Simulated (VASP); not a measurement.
Crystal: Cr.

```
Cr
1.0
     2.45667    0.00000    0.00000
    -1.22833    2.12754    0.00000
     0.00000    0.00000    6.59272
Cr
3
Direct
  0.00000 0.00000 0.00000
  0.33333 0.66667 0.33333
  0.66667 0.33333 0.66667
```

* Program: VASP 6.6.1
* Task: relaxation of cell and atoms
* Functional: PBEsol
* Potentials or basis: VASP PAW PBE potentials, release 64 (Cr_pv)
* Cutoff: 600 eV
* k mesh: 21 × 21 × 7
* Occupations: gaussian, width 0.1 eV
* Spin: no spin polarisation

At the start: pressure -0.4 GPa; volume 11.49 Å³/atom.

**Question.** How do energy, volume and symmetry change on relaxing?

**Answer.** Over 7 steps the energy falls by 3.7 meV/atom and the volume is 11.45 Å³/atom (-0.3 %); space group R-3m (No. 166, to 0.1 Å) before and after.

Step by step:
```tsv
step	energy change (eV)	largest force (eV/Å)	pressure (GPa)	volume (Å³)
1	0.0000	0.0000	-0.41	34.46
2	-0.0105	0.0000	0.38	34.31
3	-0.0109	0.0000	0.56	34.27
4	-0.0109	0.0000	0.67	34.26
5	-0.0109	0.0000	0.55	34.27
6	-0.0107	0.0000	-0.84	34.47
7	-0.0111	0.0000	0.09	34.34
```

Final structure:
```yaml
crystal:
  lattice:
    - [2.47585, 0.00000, 0.00000]
    - [-1.23793, 2.14415, 0.00000]
    - [0.00000, 0.00000, 6.46927]
  atoms:
    - { symbol: Cr, position: [0.00000, 0.00000, 0.00000] }
    - { symbol: Cr, position: [0.33333, 0.66667, 0.33333] }
    - { symbol: Cr, position: [0.66667, 0.33333, 0.66667] }
```

Caveat: the PAW data sets were made with another functional, which shifts forces and pressure a little; the run has no spin polarisation.

Timing: the PBEsol cell relaxation behind this (3 atoms in its input) took 12 min of wall time on one MPI rank of Intel Xeon 6975P-C (Granite Rapids). The command was `mpirun -np 1 vasp_std > vasp.out`. The host was shared with other jobs.
